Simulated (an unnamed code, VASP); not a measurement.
# One calculation of ZnS, two programs

```
Zn S
1.0
     3.81100    0.00000    0.00000
    -1.90550    3.30042    0.00000
     0.00000    0.00000    6.23400
Zn S
2 2
Direct
  0.36613 0.66667 0.00000
  0.69947 0.33333 0.50000
  0.33333 0.66667 0.38500
  0.66667 0.33333 0.88500
```

Change from the starting cell: all Zn atoms moved +0.125 Å, as atom 1 along Cartesian [1 0 0].

Alike in both runs: task single point; functional r2SCAN; k mesh 6 × 6 × 4; occupations gaussian, width 0.05 eV; no spin polarisation.

|  | VASP | unnamed code |
| --- | --- | --- |
| version | VASP 6.6.1 | unnamed code |
| potentials or method | VASP PAW PBE potentials, release 64 (Zn, S) | scalar-relativistic, plane waves, PAW |
| plane-wave cutoff (eV) | 520 | 500 |
| valence electrons in the cell | 36 | 36 |

VASP gave:

| Item | Value |
| --- | --- |
| gap on the k mesh at the Fermi level (eV) | 2.78 |
| least direct gap on the mesh (eV) | 2.78 |
| pressure (GPa) | 0.8 |
| traceless stress, the component that is largest in VASP (GPa) | -1.94 |
| rms of the force components (eV/Å) | 0.567 |

Estimate the unnamed code's values.

gap on the k mesh at the Fermi level (eV): 2.78; least direct gap on the mesh (eV): 2.78; pressure (GPa): 0.8; traceless stress, the component that is largest in VASP (GPa): -1.93; rms of the force components (eV/Å): 0.569.

VASP's potentials were made for PBE, not for r2SCAN. Atom by atom the forces differ by 0.004 eV/Å (rms over components). With one functional, cell and mesh, what is left measures potentials, basis and numerics.

Time and hardware:

- unnamed code: 17 s of wall time on 1 thread of an Arm Neoverse V2, started by `dft run input.yaml --threads 1 --pin off --max-ram 2560MiB --backend cpu --events-out ev --progress --plain --runs-dir out`.

Each time is that of a single run on a host shared with other jobs, which can slow it. A run may also have computed things that aren't shown. The unnamed code was a development build.
